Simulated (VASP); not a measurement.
# Sn2C3 (P4/mmm) in VASP: further runs

The runs below take Sn2C3 through single point, relaxation of cell and atoms, with PBE.

All numbers are computed with VASP 6.6.1; they aren't measurements. Logs are shortened: lines on timing, memory, paths and dates and some standing lists are left out, and cuts for length are marked.

## 1. The cell of the first run

It takes space group P4/mmm (No. 123, tetragonal). Conventional cell: a = 4.401 Å, b = 4.401 Å, c = 4.047 Å, α = 90.00°, β = 90.00°, γ = 90.00°. Sn (site symmetry mmm) has 12 C at 2.60 to 3.46 Å and 4 Sn at 3.11 Å within 3.5 Å. C (site symmetry 4mm) has 1 C at 1.29 Å within 1.7 Å. C (site symmetry 4/mmm) has 8 Sn at 2.99 Å and 10 C at 3.18 to 4.05 Å within 4.1 Å.

The cell was generated, and may not be a known phase.

## 2. Single point, PBE

Contents of INCAR:

```
PREC     = Accurate       # precision mode
ENCUT    = 600            # plane-wave cutoff, eV
EDIFF    = 1E-6           # SCF threshold, eV
ISMEAR   = 0              # smearing method
SIGMA    = 0.2            # smearing width, eV
LREAL    = F              # projectors in reciprocal space
LASPH    = T              # aspherical terms in the spheres
NELM     = 120            # most SCF steps
ALGO     = Normal         # electronic algorithm
ISIF     = 2              # what is computed and relaxed
LWAVE    = F              # write WAVECAR
LCHARG   = F              # write CHGCAR
GGA      = PE             # functional
NBANDS   = 28             # bands
GGA_COMPAT= F
```

Contents of KPOINTS:

```
Automatic mesh
0
Gamma
  4 4 3
```

Contents of POSCAR:

```
Sn2C3
1.0
    4.4013702431      0.0000000000      0.0000000000
    0.0000000000      4.4013702431      0.0000000000
    0.0000000000      0.0000000000      4.0471120029
Sn C
2 3
Direct
    0.5000000000      0.0000000000      0.5000000000
    0.0000000000      0.5000000000      0.5000000000
    0.5000000000      0.5000000000      0.8412120139
    0.5000000000      0.5000000000      0.1587879861
    0.0000000000      0.0000000000      0.0000000000
```

Potentials or basis: VASP PAW PBE potentials, release 64 (Sn_d, C).

The run is started by

```console
$ cat potpaw_PBE.64/Sn_d/POTCAR potpaw_PBE.64/C/POTCAR > POTCAR
$ mpirun -np 1 vasp_std > vasp.out
```

OUTCAR:

```text
PREC = Accurate
   ENCUT = 600
   EDIFF = 1E-6
   ISMEAR = 0
   LREAL = F
   LASPH = T
   NELM = 120
   ISIF = 2
   GGA = PE

 ion  position               nearest neighbor table
   1  0.500  0.000  0.500-   3 2.60   4 2.60   3 2.60   4 2.60   2 3.11   2 3.11   2 3.11   2 3.11

   2  0.000  0.500  0.500-   3 2.60   4 2.60   3 2.60   4 2.60   1 3.11   1 3.11   1 3.11   1 3.11

   3  0.500  0.500  0.841-   4 1.29   2 2.60   1 2.60   1 2.60   2 2.60
   4  0.500  0.500  0.159-   3 1.29   2 2.60   1 2.60   1 2.60   2 2.60
   5  0.000  0.000  0.000-

  LATTYP: Found a simple tetragonal cell.
 ALAT       =     4.4013702431
 C/A-ratio  =     0.9195118291

  Lattice vectors:

 A1 = (   4.4013702431,   0.0000000000,   0.0000000000)
 A2 = (   0.0000000000,   4.4013702431,   0.0000000000)
 A3 = (   0.0000000000,   0.0000000000,   4.0471120029)

Analysis of symmetry for initial positions (statically):
=====================================================================
 Subroutine PRICEL returns:
 Original cell was already a primitive cell.

 Routine SETGRP: Setting up the symmetry group for a
 simple tetragonal supercell.

 Subroutine GETGRP returns: Found 16 space group operations
 (whereof 16 operations were pure point group operations)
 out of a pool of 16 trial point group operations.

The static configuration has the point symmetry D_4h.

Analysis of symmetry for dynamics (positions and initial velocities):
=====================================================================
 Subroutine PRICEL returns:
 Original cell was already a primitive cell.

 Routine SETGRP: Setting up the symmetry group for a
 simple tetragonal supercell.

 Subroutine GETGRP returns: Found 16 space group operations
 (whereof 16 operations were pure point group operations)
 out of a pool of 16 trial point group operations.

The dynamic configuration has the point symmetry D_4h.

 Subroutine INISYM returns: Found 16 space group operations
 (whereof 16 operations are pure point group operations),
 and found     1 'primitive' translations

----------------------------------------------------------------------------------------

                                     Primitive cell

  volume of cell :      78.4009

  direct lattice vectors                    reciprocal lattice vectors
     4.401370243  0.000000000  0.000000000     0.227201972  0.000000000  0.000000000
     0.000000000  4.401370243  0.000000000     0.000000000  0.227201972  0.000000000
     0.000000000  0.000000000  4.047112003     0.000000000  0.000000000  0.247089776

  length of vectors
     4.401370243  4.401370243  4.047112003     0.227201972  0.227201972  0.247089776

  position of ions in fractional coordinates (direct lattice)
     0.500000000  0.000000000  0.500000000
     0.000000000  0.500000000  0.500000000
     0.500000000  0.500000000  0.841212014
     0.500000000  0.500000000  0.158787986
     0.000000000  0.000000000  0.000000000

  ion indices of the primitive-cell ions
   primitive index   ion index
                 1           1
                 2           2
                 3           3
                 4           4
                 5           5

----------------------------------------------------------------------------------------

 KPOINTS: Automatic mesh

Automatic generation of k-mesh.
 Grid dimensions read from file:
 generate k-points for:    4    4    3

 Generating k-lattice:

  Cartesian coordinates                     Fractional coordinates (reciprocal lattice)
     0.056800493  0.000000000  0.000000000     0.250000000  0.000000000  0.000000000
     0.000000000  0.056800493  0.000000000     0.000000000  0.250000000  0.000000000
     0.000000000  0.000000000  0.082363259     0.000000000  0.000000000  0.333333333

  Length of vectors
     0.056800493  0.056800493  0.082363259

  Shift w.r.t. Gamma in fractional coordinates (k-lattice)
     0.000000000  0.000000000  0.000000000

 Subroutine IBZKPT returns following result:
 ===========================================

 Found     12 irreducible k-points:

 Following reciprocal coordinates:
            Coordinates               Weight
  0.000000  0.000000  0.000000      1.000000
  0.250000  0.000000  0.000000      4.000000
  0.500000  0.000000  0.000000      2.000000
  0.250000  0.250000  0.000000      4.000000
  0.500000  0.250000  0.000000      4.000000
  0.500000  0.500000  0.000000      1.000000
  0.000000  0.000000  0.333333      2.000000
  0.250000  0.000000  0.333333      8.000000
  0.500000  0.000000  0.333333      4.000000
  0.250000  0.250000  0.333333      8.000000
  0.500000  0.250000  0.333333      8.000000
  0.500000  0.500000  0.333333      2.000000
   k-points           NKPTS =     12   k-points in BZ     NKDIM =     12   number of bands    NBANDS=     28
   number of dos      NEDOS =    301   number of ions     NIONS =      5
   total plane-waves  NPLWV =  41472
   dimension x,y,z NGX =    36 NGY =   36 NGZ =   32
   dimension x,y,z NGXF=    72 NGYF=   72 NGZF=   64
   ions per type =               2   3
   NGX,Y,Z   is equivalent  to a cutoff of  13.60, 13.60, 13.14 a.u.
   NGXF,Y,Z  is equivalent  to a cutoff of  27.20, 27.20, 26.29 a.u.
 SYSTEM =  unknown system
   PREC   = accura    normal or accurate (medium, high low for compatibility)
   ISTART =      0    job   : 0-new  1-cont  2-samecut
   ICHARG =      2    charge: 1-file 2-atom 10-const
   ISPIN  =      1    spin polarized calculation?
   LNONCOLLINEAR =      F non collinear calculations
   LSORBIT =      F    spin-orbit coupling
   LASPH  =      T    aspherical Exc in radial PAW
   ENCUT  =  600.0 eV  44.10 Ry    6.64 a.u.   8.79  8.79  8.08*2*pi/ulx,y,z
   NELM   =    120;   NELMIN=  2; NELMDL= -5     # of ELM steps
   EDIFF  = 0.1E-05   stopping-criterion for ELM
   LREAL  =      F    real-space projection
[... 7 lines left out ...]
   TEBEG  =    0.0;   TEEND  =   0.0 temperature during run
   PSTRESS=    0.0 pullay stress
   NELECT =      40.0000    total number of electrons
   NUPDOWN=      -1.0000    fix difference up-down
   EMIN   =  10.00;   EMAX   =-10.00  energy-range for DOS
   EFERMI =   0.00;   METHOD = LEGACY
   ISMEAR =     0;   SIGMA  =   0.20  broadening in eV -4-tet -1-fermi 0-gaus
   EFERMI_NEDOS =   21; number of points for ismear=-14 and -15
   IALGO  =     38    algorithm
   IMIX   =      4    mixing-type and parameters
     AMIX     =   0.40;   BMIX     =  1.00
     AMIX_MAG =   1.60;   BMIX_MAG =  1.00
  volume/ion in A,a.u.               =      15.68       105.82
  Fermi-wavevector in a.u.,A,eV,Ry     =   1.308141  2.472028 23.282729  1.711232
  Thomas-Fermi vector in A             =   2.438828
   LORBIT       =      0    0 simple, 1 ext, 2 COOP (PROOUT), +10 PAW based schemes
   GGA     = PE    functional components
   LHFCALC =     F    Hartree Fock is set to
   AEXX    =    0.0000 exact exchange contribution
   IVDW    =     0    specifies the selected vdW correction
   LEPSILON=     F    determine dielectric tensor
   LRPA    =     F    only Hartree local field effects (RPA)
 non-spin polarized calculation
 Gauss-broadening in eV      SIGMA  =   0.20
  energy-cutoff  :      600.00
  volume of cell :       78.40
 maximum number of plane-waves:      2632
 NGX is ok and might be reduce to    36

 number of electron      39.9999993 magnetization

 Free energy of the ion-electron system (eV)
  ---------------------------------------------------
  ext. energy  EPLUGINS =         0.00000000
  ---------------------------------------------------
  free energy    TOTEN  =       -25.35291951 eV

  energy without entropy =      -25.25751951  energy(sigma->0) =      -25.30521951

 E-fermi :   6.6784     XC(G=0): -10.7818

 val. band max:        6.6310351074   @ k =   0.2500   0.0000   0.3333
 cond. band min:       6.6963104130   @ k =   0.2500   0.2500   0.3333
 fundamental gap:      0.0652753056
 Fermi energy:         6.6783640970

 k-point     1 :       0.0000    0.0000    0.0000
  band No.  band energies     occupation
      1     -14.8064      2.00000
      2     -14.7017      2.00000
      3     -14.6809      2.00000
      4     -14.6129      2.00000
      5     -14.6129      2.00000
      6     -14.5188      2.00000
[... 20 lines left out ...]
     27      13.0261      0.00000
     28      13.3149      0.00000

 k-point     2 :       0.2500    0.0000    0.0000
  band No.  band energies     occupation
      1     -14.7459      2.00000
      2     -14.6652      2.00000
      3     -14.6498      2.00000
      4     -14.6029      2.00000
      5     -14.5996      2.00000
      6     -14.5412      2.00000
[... 20 lines left out ...]
     27      12.7881      0.00000
     28      13.2015      0.00000

 k-point     3 :       0.5000    0.0000    0.0000
  band No.  band energies     occupation
      1     -14.6016      2.00000
      2     -14.5982      2.00000
      3     -14.5946      2.00000
      4     -14.5933      2.00000
      5     -14.5831      2.00000
      6     -14.5752      2.00000
[... 20 lines left out ...]
     27      11.3964      0.00000
     28      12.8375      0.00000

 k-point     4 :       0.2500    0.2500    0.0000
  band No.  band energies     occupation
      1     -14.7403      2.00000
      2     -14.6264      2.00000
      3     -14.6234      2.00000
      4     -14.6039      2.00000
      5     -14.5904      2.00000
      6     -14.5726      2.00000
[... 206 lines left out ...]
     27      12.4311      0.00000
     28      14.6609      0.00000

 k-point    11 :       0.5000    0.2500    0.3333
  band No.  band energies     occupation
      1     -14.6759      2.00000
      2     -14.6749      2.00000
      3     -14.6467      2.00000
      4     -14.6084      2.00000
      5     -14.5567      2.00000
      6     -14.5527      2.00000
[... 20 lines left out ...]
     27      13.4607      0.00000
     28      14.0061      0.00000

 k-point    12 :       0.5000    0.5000    0.3333
  band No.  band energies     occupation
      1     -14.7116      2.00000
      2     -14.7116      2.00000
      3     -14.6716      2.00000
      4     -14.6272      2.00000
      5     -14.5481      2.00000
      6     -14.5481      2.00000
[... 20 lines left out ...]
     27      13.8290      0.00000
     28      14.9963      0.00000

------------------------ aborting loop because EDIFF is reached ----------------------------------------

  FORCE on cell =-STRESS in cart. coord.  units (eV):
  Direction    XX          YY          ZZ          XY          YZ          ZX
  --------------------------------------------------------------------------------------
  -------------------------------------------------------------------------------------
  Total       -0.1828712     -0.1828712      0.0457021      0.0000000      0.0000000     -0.0000000
  in kB       -3.7371017     -3.7371017      0.9339536      0.0000000      0.0000000     -0.0000000
  external PRESSURE =      -2.1800833 kB  Pullay stress =       0.0000000 kB

 VOLUME and BASIS-vectors are now :
 -----------------------------------------------------------------------------
  energy-cutoff  :      600.00
  volume of cell :       78.40
      direct lattice vectors                 reciprocal lattice vectors
     4.401370243  0.000000000  0.000000000     0.227201972  0.000000000  0.000000000
     0.000000000  4.401370243  0.000000000     0.000000000  0.227201972  0.000000000
     0.000000000  0.000000000  4.047112003     0.000000000  0.000000000  0.247089776

 POSITION                                       TOTAL-FORCE (eV/Angst)
 -----------------------------------------------------------------------------------
      2.20069      0.00000      2.02356         0.000000     -0.000000      0.000000
      0.00000      2.20069      2.02356         0.000000     -0.000000      0.000000
      2.20069      2.20069      3.40448         0.000000     -0.000000     -0.027091
      2.20069      2.20069      0.64263         0.000000      0.000000      0.027091
      0.00000      0.00000      0.00000         0.000000     -0.000000      0.000000
 -----------------------------------------------------------------------------------
    total drift:                                0.000000     -0.000000      0.000000

  FREE ENERGIE OF THE ION-ELECTRON SYSTEM (eV)
  ---------------------------------------------------
  free  energy   TOTEN  =       -25.3529195101 eV

  energy  without entropy=      -25.2575195136  energy(sigma->0) =      -25.30521951
```

It took 19 s on 1 thread of Intel Xeon 8481C, shared host; peak memory 0.2 GiB.

What came out:

| Property | Result |
| --- | --- |
| Free energy | -25.3529 eV |
| Pressure | -0.2 GPa |
| Largest force | 0.027 eV/Å |
| Band gap on the k mesh | zero (bands 20 and 21 overlap by 0.77 eV) |

Forces in eV/Å, atoms in the order of the input:
```
Sn   0.000  0.000  0.000
Sn   0.000  0.000  0.000
C    0.000  0.000 -0.027
C    0.000  0.000  0.027
C    0.000  0.000  0.000
```

Stress tensor (GPa, compression positive):
```
-0.37  0.00  0.00
 0.00 -0.37  0.00
 0.00  0.00  0.09
```

Levels at points of the mesh, in eV from the Fermi level:
| k point | band 18 | band 19 | band 20 | band 21 | band 22 | band 23 |
| --- | --- | --- | --- | --- | --- | --- |
| (0.00, 0.00, 0.00) | -0.70 | -0.58 | -0.27 | -0.27 | 2.94 | 2.94 |
| (0.50, 0.00, 0.00) | -1.61 | -1.33 | -0.78 | 1.51 | 2.52 | 3.11 |
| (0.50, 0.50, 0.00) | -0.25 | -0.25 | -0.23 | 0.77 | 0.77 | 1.06 |

Caveat: the k points lie up to 0.52 Å⁻¹ apart, too coarse for converged energies and pressures of a metal; semilocal functionals underestimate gaps, and a narrow one can read as zero; spin-orbit coupling is left out, which moves the levels of the heavy elements.

(Continued in part 2 of 2.)

The gap in the log of VASP goes by the Fermi energy; the results here count the filled bands.